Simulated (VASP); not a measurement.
# MoH6 (Immm) in VASP: relaxation of cell and atoms with PBE

Aim: the relaxation of cell and atoms of MoH6 with PBE.

Everything below comes from runs of VASP 6.6.1. Logs are shortened: lines on timing, memory, paths and dates and some standing lists are left out, and cuts for length are marked.

### 1 The cell of the first run

Symmetry: Immm, No. 71, orthorhombic system. Conventional cell: a = 3.693 Å, b = 5.344 Å, c = 6.418 Å, α = 90.00°, β = 90.00°, γ = 90.00°. H (site symmetry m2m) has 3 H at 1.34 to 1.46 Å within 1.8 Å. Within 1.4 Å of H (site symmetry m) lie 3 H at 0.95 to 1.37 Å. Mo (site symmetry mmm) has 4 H at 1.53 Å within 2.0 Å.

The cell was generated, and may not be a known phase.

### 2 Relaxation of cell and atoms, PBE

Contents of INCAR:

```
PREC = Accurate ; ENCUT = 500
EDIFF = 1E-7 ; ISMEAR = 0
SIGMA = 0.15 ; LREAL = False
LASPH = True ; NELM = 120
ALGO = Normal ; ISIF = 3
LWAVE = False ; LCHARG = False
GGA = PE ; IBRION = 2
NSW = 36 ; EDIFFG = -0.08
GGA_COMPAT = False ; NELMIN = 4
```

Contents of KPOINTS:

```
Automatic mesh
0
Gamma
  4 4 4
```

Contents of POSCAR:

```
MoH6
1.0
   -1.8466656500      2.6719100700      3.2088711300
    1.8466656500     -2.6719100700      3.2088711300
    1.8466656500      2.6719100700     -3.2088711300
H Mo
6 1
Direct
    0.6365088500      0.0000000000      0.6365088500
    0.3634911500      0.0000000000      0.3634911500
    0.1284947100      0.8709926800      0.9994873900
    0.1284947100      0.1290073200      0.2575020300
    0.8715052900      0.1290073200      0.0005126100
    0.8715052900      0.8709926800      0.7424979700
    0.0000000000      0.5000000000      0.5000000000
```

Potentials or basis: VASP PAW PBE potentials, release 64 (H, Mo_sv).

Launch:

```bash
$ cat potpaw_PBE.64/H/POTCAR potpaw_PBE.64/Mo_sv/POTCAR > POTCAR
$ mpirun -np 1 vasp_std > vasp.out
```

OUTCAR:

```text
PREC = Accurate
   ENCUT = 500
   EDIFF = 1E-7
   ISMEAR = 0
   LREAL = False
   LASPH = True
   NELM = 120
   ISIF = 3
   GGA = PE
   IBRION = 2
   NSW = 36
   EDIFFG = -0.08
   NELMIN = 4

 ion  position               nearest neighbor table
   1  0.637  0.000  0.637-
   2  0.363  0.000  0.363-
   3  0.128  0.871  0.999-   7 1.53
   4  0.128  0.129  0.258-   7 1.53
   5  0.872  0.129  0.001-   7 1.53
   6  0.872  0.871  0.742-   7 1.53
   7  0.000  0.500  0.500-   3 1.53   4 1.53   5 1.53   6 1.53

  LATTYP: Found a body centered orthorhombic cell.
 ALAT       =     3.6933313000
 B/A-ratio  =     1.4468835060
 C/A-ratio  =     1.7376568032

  Lattice vectors:

 A1 = (  -1.8466656500,   2.6719100700,   3.2088711300)
 A2 = (   1.8466656500,  -2.6719100700,   3.2088711300)
 A3 = (   1.8466656500,   2.6719100700,  -3.2088711300)

Analysis of symmetry for initial positions (statically):
=====================================================================
 Subroutine PRICEL returns:
 Original cell was already a primitive cell.

 Routine SETGRP: Setting up the symmetry group for a
 body centered orthorhombic supercell.

 Subroutine GETGRP returns: Found  8 space group operations
 (whereof  8 operations were pure point group operations)
 out of a pool of  8 trial point group operations.

The static configuration has the point symmetry D_2h.

Analysis of symmetry for dynamics (positions and initial velocities):
=====================================================================
 Subroutine PRICEL returns:
 Original cell was already a primitive cell.

 Routine SETGRP: Setting up the symmetry group for a
 body centered orthorhombic supercell.

 Subroutine GETGRP returns: Found  8 space group operations
 (whereof  8 operations were pure point group operations)
 out of a pool of  8 trial point group operations.

The dynamic configuration has the point symmetry D_2h.

 Subroutine INISYM returns: Found  8 space group operations
 (whereof  8 operations are pure point group operations),
 and found     1 'primitive' translations

----------------------------------------------------------------------------------------

                                     Primitive cell

  volume of cell :      63.3319

  direct lattice vectors                    reciprocal lattice vectors
    -1.846665650  2.671910070  3.208871130     0.000000000  0.187132047  0.155818037
     1.846665650 -2.671910070  3.208871130     0.270758272  0.000000000  0.155818037
     1.846665650  2.671910070 -3.208871130     0.270758272  0.187132047  0.000000000

  length of vectors
     4.565756386  4.565756386  4.565756386     0.243511116  0.312392865  0.329132868

  position of ions in fractional coordinates (direct lattice)
     0.636508850  0.000000000  0.636508850
     0.363491150  0.000000000  0.363491150
     0.128494710  0.870992680  0.999487390
     0.128494710  0.129007320  0.257502030
     0.871505290  0.129007320  0.000512610
     0.871505290  0.870992680  0.742497970
     0.000000000  0.500000000  0.500000000

  ion indices of the primitive-cell ions
   primitive index   ion index
                 1           1
                 2           2
                 3           3
                 4           4
                 5           5
                 6           6
                 7           7

----------------------------------------------------------------------------------------

 KPOINTS: Automatic mesh

Automatic generation of k-mesh.
 Grid dimensions read from file:
 generate k-points for:    4    4    4

 Generating k-lattice:

  Cartesian coordinates                     Fractional coordinates (reciprocal lattice)
     0.000000000  0.046783012  0.038954509     0.250000000 -0.000000000  0.000000000
     0.067689568  0.000000000  0.038954509     0.000000000  0.250000000  0.000000000
     0.067689568  0.046783012  0.000000000     0.000000000 -0.000000000  0.250000000

  Length of vectors
     0.060877779  0.078098216  0.082283217

  Shift w.r.t. Gamma in fractional coordinates (k-lattice)
     0.000000000  0.000000000  0.000000000

 Subroutine IBZKPT returns following result:
 ===========================================

 Found     18 irreducible k-points:

 Following reciprocal coordinates:
            Coordinates               Weight
  0.000000  0.000000  0.000000      1.000000
  0.250000 -0.000000  0.000000      4.000000
  0.500000 -0.000000  0.000000      2.000000
  0.000000  0.250000  0.000000      4.000000
  0.250000  0.250000  0.000000      8.000000
  0.500000  0.250000  0.000000      8.000000
[... 10 lines left out ...]
 -0.250000 -0.250000  0.250000      2.000000
  0.500000  0.500000  0.500000      1.000000
   k-points           NKPTS =     18   k-points in BZ     NKDIM =     18   number of bands    NBANDS=     14
   number of dos      NEDOS =    301   number of ions     NIONS =      7
   total plane-waves  NPLWV =  46656
   dimension x,y,z NGX =    36 NGY =   36 NGZ =   36
   dimension x,y,z NGXF=    72 NGYF=   72 NGZF=   72
   ions per type =               6   1
   NGX,Y,Z   is equivalent  to a cutoff of  13.11, 13.11, 13.11 a.u.
   NGXF,Y,Z  is equivalent  to a cutoff of  26.22, 26.22, 26.22 a.u.
 SYSTEM =  unknown system
   PREC   = accura    normal or accurate (medium, high low for compatibility)
   ISTART =      0    job   : 0-new  1-cont  2-samecut
   ICHARG =      2    charge: 1-file 2-atom 10-const
   ISPIN  =      1    spin polarized calculation?
   LNONCOLLINEAR =      F non collinear calculations
   LSORBIT =      F    spin-orbit coupling
   LASPH  =      T    aspherical Exc in radial PAW
   ENCUT  =  500.0 eV  36.75 Ry    6.06 a.u.   8.32  8.32  8.32*2*pi/ulx,y,z
   NELM   =    120;   NELMIN=  4; NELMDL= -5     # of ELM steps
   EDIFF  = 0.1E-06   stopping-criterion for ELM
   LREAL  =      F    real-space projection
   EDIFFG = -.8E-01   stopping-criterion for IOM
   NSW    =     36    number of steps for IOM
   IBRION =      2    ionic relax: 0-MD 1-quasi-New 2-CG
   NFREE  =      1    steps in history (QN), initial steepest desc. (CG)
   ISIF   =      3    stress and relaxation
   ISYM   =      2    0-nonsym 1-usesym 2-fastsym
   POTIM  = 0.5000    time-step for ionic-motion
   TEBEG  =    0.0;   TEEND  =   0.0 temperature during run
   PSTRESS=    0.0 pullay stress
   NELECT =      20.0000    total number of electrons
   NUPDOWN=      -1.0000    fix difference up-down
   EMIN   =  10.00;   EMAX   =-10.00  energy-range for DOS
   EFERMI =   0.00;   METHOD = LEGACY
   ISMEAR =     0;   SIGMA  =   0.15  broadening in eV -4-tet -1-fermi 0-gaus
   EFERMI_NEDOS =   21; number of points for ismear=-14 and -15
   IALGO  =     38    algorithm
   IMIX   =      4    mixing-type and parameters
     AMIX     =   0.40;   BMIX     =  1.00
     AMIX_MAG =   1.60;   BMIX_MAG =  1.00
  volume/ion in A,a.u.               =       9.05        61.05
  Fermi-wavevector in a.u.,A,eV,Ry     =   1.114835  2.106733 16.910106  1.242858
  Thomas-Fermi vector in A             =   2.251434
   LORBIT       =      0    0 simple, 1 ext, 2 COOP (PROOUT), +10 PAW based schemes
   GGA     = PE    functional components
   LHFCALC =     F    Hartree Fock is set to
   AEXX    =    0.0000 exact exchange contribution
   IVDW    =     0    specifies the selected vdW correction
   LEPSILON=     F    determine dielectric tensor
   LRPA    =     F    only Hartree local field effects (RPA)
 conjugate gradient relaxation of ions
 non-spin polarized calculation
 Gauss-broadening in eV      SIGMA  =   0.15
  energy-cutoff  :      500.00
  volume of cell :       63.33
 maximum number of plane-waves:      1637
 NGX is ok and might be reduce to    36

--------------------------------------- Ionic step        1  -------------------------------------------

 number of electron      20.0000000 magnetization

 Free energy of the ion-electron system (eV)
  ---------------------------------------------------
  ext. energy  EPLUGINS =         0.00000000
  ---------------------------------------------------
  free energy    TOTEN  =       -18.77804240 eV

  energy without entropy =      -18.71751405  energy(sigma->0) =      -18.74777822

------------------------ aborting loop because EDIFF is reached ----------------------------------------

  FORCE on cell =-STRESS in cart. coord.  units (eV):
  Direction    XX          YY          ZZ          XY          YZ          ZX
  --------------------------------------------------------------------------------------
  -------------------------------------------------------------------------------------
  Total       20.6502467      3.9716182     -3.5076775      0.0000000      0.0000000      0.0000000
  in kB      522.4123709    100.4744655    -88.7376391      0.0000000      0.0000000      0.0000000
  external PRESSURE =     178.0497324 kB  Pullay stress =       0.0000000 kB
[... 719 lines left out ...]
 k-point    18 :       0.5000    0.5000    0.5000
  band No.  band energies     occupation
      1     -57.2647      2.00000
      2     -31.5263      2.00000
      3     -31.2923      2.00000
      4     -30.9519      2.00000
      5      -5.7744      2.00000
      6      -4.7940      2.00000
      7      -2.6227      2.00000
      8       2.2522      2.00000
      9       2.5043      2.00000
     10       3.8119      0.00245
     11       4.7091      0.00000
     12       5.0250      0.00000
     13       5.2876      0.00000
     14       5.4892      0.00000

[... ionic steps 4 to 33 ...]

--------------------------------------- Ionic step       34  -------------------------------------------

 number of electron      19.9999999 magnetization

------------------------ aborting loop because EDIFF is reached ----------------------------------------

  FORCE on cell =-STRESS in cart. coord.  units (eV):
  Direction    XX          YY          ZZ          XY          YZ          ZX
  --------------------------------------------------------------------------------------
  -------------------------------------------------------------------------------------
  Total       -0.3009209     -0.1269373      0.6170486     -0.0000000      0.0000000      0.0000000
  in kB      -11.6380764     -4.9092836     23.8642710     -0.0000000      0.0000000      0.0000000
  external PRESSURE =       2.4389703 kB  Pullay stress =       0.0000000 kB
[... 67 lines left out ...]
  energy  without entropy=      -27.7261182489  energy(sigma->0) =      -27.74107234

--------------------------------------- Ionic step       36  -------------------------------------------

 number of electron      19.9999998 magnetization

 Free energy of the ion-electron system (eV)
  ---------------------------------------------------
  ext. energy  EPLUGINS =         0.00000000
  ---------------------------------------------------
  free energy    TOTEN  =       -27.76129449 eV

  energy without entropy =      -27.73279844  energy(sigma->0) =      -27.74704646

 E-fermi :   4.6198     XC(G=0): -10.6270

 val. band max:        4.6018482430   @ k =   0.5000   0.2500   0.0000
 cond. band min:       4.6962816584   @ k =   0.2500   0.2500   0.0000
 fundamental gap:      0.0944334154
 Fermi energy:         4.6197962548

 k-point     1 :       0.0000    0.0000    0.0000
  band No.  band energies     occupation
      1     -56.1475      2.00000
      2     -30.2362      2.00000
      3     -30.1963      2.00000
      4     -30.0804      2.00000
      5      -6.8671      2.00000
      6      -1.8627      2.00000
      7      -0.6636      2.00000
      8       2.1513      2.00000
      9       2.7155      2.00000
     10       3.7533      2.00000
     11       5.1818      0.00000
     12       6.4550      0.00000
[... 323 lines left out ...]
  FREE ENERGIE OF THE ION-ELECTRON SYSTEM (eV)
  ---------------------------------------------------
  free  energy   TOTEN  =       -27.7612944908 eV

  energy  without entropy=      -27.7327984374  energy(sigma->0) =      -27.74704646

 reached required accuracy - stopping structural energy minimisation
```

It took 9.7 min on 1 thread of Intel Xeon 8481C, shared host; peak memory 0.23 GiB.

What came out:

```
Free energy                           : -27.7613 eV
Relaxed volume                        : 5.92 Å³/atom
Relaxed cell                          : a = 4.881 Å, b = 4.881 Å, c = 4.881 Å, α = 141.32°, β = 53.17°, γ = 144.97°
Space group after relaxing (to 0.1 Å) : Immm (No. 71)
Pressure after relaxing               : -0.4 GPa
Largest force after relaxing          : 0.040 eV/Å
Band gap on the k mesh                : zero (bands 10 and 11 overlap by 1.17 eV)
```

Forces on the atoms (eV/Å):
```
H    0.000 -0.040  0.000
H    0.000  0.040  0.000
H   -0.009 -0.025  0.000
H    0.009 -0.025  0.000
H    0.009  0.025  0.000
H   -0.009  0.025  0.000
Mo   0.000  0.000  0.000
```

Final structure:
```yaml
crystal:
  lattice:
    - [-1.61641, 4.36465, 1.46872]
    - [1.61641, -4.36465, 1.46872]
    - [1.61641, 4.36465, -1.46872]
  atoms:
    - { symbol: H, position: [0.62719, 0.00000, 0.62719] }
    - { symbol: H, position: [0.37281, 0.00000, 0.37281] }
    - { symbol: H, position: [0.16094, 0.85917, 0.02012] }
    - { symbol: H, position: [0.16094, 0.14083, 0.30177] }
    - { symbol: H, position: [0.83906, 0.14083, 0.97988] }
    - { symbol: H, position: [0.83906, 0.85917, 0.69823] }
    - { symbol: Mo, position: [0.00000, 0.50000, 0.50000] }
```

Caveat: the k points lie up to 0.56 Å⁻¹ apart in the final cell, too coarse for converged energies and pressures of a metal; the volume moved by over 15 % at a fixed basis, so the end points are rough; the relaxation stopped at a loose force limit of 0.08 eV/Å, so its end isn't a converged minimum.

The gap in the log of VASP goes by the Fermi energy; the results here count the filled bands.